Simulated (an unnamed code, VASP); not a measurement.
# One calculation of Tl, two programs

```
CELL_PARAMETERS angstrom
3.45600 0.00000 0.00000
-1.72800 2.99298 0.00000
0.00000 0.00000 5.52500
ATOMIC_POSITIONS crystal
Tl 0.33477 0.67667 0.22349
Tl 0.66667 0.33333 0.75000
```

Change from the starting cell: one atom moved.

Alike in both runs: task single point; functional PBEsol; k mesh 12 × 12 × 8; occupations gaussian, width 0.1 eV; no spin polarisation.

|  | VASP | unnamed code |
| --- | --- | --- |
| version | VASP 6.6.1 | unnamed code |
| potentials or method | VASP PAW PBE potentials, release 64 (Tl_d) | scalar-relativistic, plane waves, PAW |
| plane-wave cutoff (eV) | 520 | 420 |
| valence electrons in the cell | 26 | 26 |

```tsv
	VASP	unnamed code	unnamed code less VASP
gap on the k mesh at the Fermi level (eV)	none	none	-
pressure (GPa)	0.3	0.3	+0.06
traceless stress, the component that is largest in VASP (GPa)	-0.11	-0.11	+0.003
rms of the force components (eV/Å)	0.245	0.244	-0.0006
```

VASP's potentials were made for PBE, not for PBEsol. Atom by atom the forces differ by 0.001 eV/Å (rms over components). A gap of «none» marks a metal or a gap that the smearing closes. With one functional, cell and mesh, what is left measures potentials, basis and numerics.

Spin-orbit coupling is off throughout.

Cost of the runs:

- unnamed code: 34 s of wall time on 1 thread (processor not recorded), started by `dft run input.yaml --threads 1 --pin off --max-ram 1331MiB --backend cpu --events-out ev --progress --plain --runs-dir out`.

Each time is that of a single run on a host shared with other jobs, which can slow it. A time includes anything else that the run computed. The unnamed code was a development build.
